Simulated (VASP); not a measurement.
Wanted: the native input for a VASP 6.6.1 run.

| Item | Value |
| --- | --- |
| Task | single point |
| Functional | PBE |
| Potentials or basis | VASP PAW PBE potentials, release 64 (Si, Ni) |
| Cutoff | 520 eV |
| k mesh | 9 × 9 × 1 |
| Occupations | gaussian, width 0.1 eV |
| Spin | no spin polarisation |
| Dipole correction | yes |
| Further INCAR settings | ALGO = Normal; EDIFF = 1e-07; NBANDS = 48 |

The structure of Si2Ni lies in POSCAR:

```
Si2Ni
1.0
    3.8514612489      0.0000000000      0.0000000000
   -1.9257306244      3.3354632832      0.0000000000
    0.0000000000      0.0000000000     26.0064672945
Si Ni
8 4
Direct
    0.0000000000      0.0000000000      0.2883898038
    0.3333333333      0.6666666667      0.3488498598
    0.6666666667      0.3333333333      0.4093099159
    0.0000000000      0.0000000000      0.4697699720
    0.3333333333      0.6666666667      0.5302300280
    0.6666666667      0.3333333333      0.5906900841
    0.0000000000      0.0000000000      0.6511501402
    0.3333333333      0.6666666667      0.7116101962
    0.6666666667      0.3333333333      0.3186198318
    0.3333333333      0.6666666667      0.4395399439
    0.0000000000      0.0000000000      0.5604600561
    0.6666666667      0.3333333333      0.6813801682
```

These files were run (other wordings do the same):

INCAR

```
SYSTEM = Si2Ni
PREC     = Accurate       ! precision mode
ENCUT    = 520            ! plane-wave cutoff, eV
EDIFF    = 1E-7           ! SCF threshold, eV
ISMEAR   = 0              ! smearing method
SIGMA    = 0.1            ! smearing width, eV
LREAL    = .False.        ! projectors in reciprocal space
LASPH    = .True.         ! aspherical terms in the spheres
NELM     = 60             ! most SCF steps
ALGO     = Normal         ! electronic algorithm
ISIF     = 2              ! what is computed and relaxed
LWAVE    = .False.        ! write WAVECAR
LCHARG   = .False.        ! write CHGCAR
LDIPOL   = .True.       
IDIPOL   = 3            
DIPOL    = 0.5 0.5 0.500
GGA      = PE             ! functional
NBANDS   = 48             ! bands
```

KPOINTS

```
Automatic mesh
0
Gamma
  9 9 1
  0 0 0
```

Potentials or basis: VASP PAW PBE potentials, release 64 (Si, Ni).

Run with:

```sh
$ cat potpaw_PBE.64/Si/POTCAR potpaw_PBE.64/Ni/POTCAR > POTCAR
$ mpirun -np 1 vasp_std > vasp.out
```

It gave:

| Quantity | Value |
| --- | --- |
| Largest force | 0.698 eV/Å |
| Band gap on the k mesh | zero (bands 36 and 37 overlap by 1.47 eV) |

It took 6.1 min on 1 thread of Intel Xeon 8481C (shared host), peak memory 0.5 GiB.
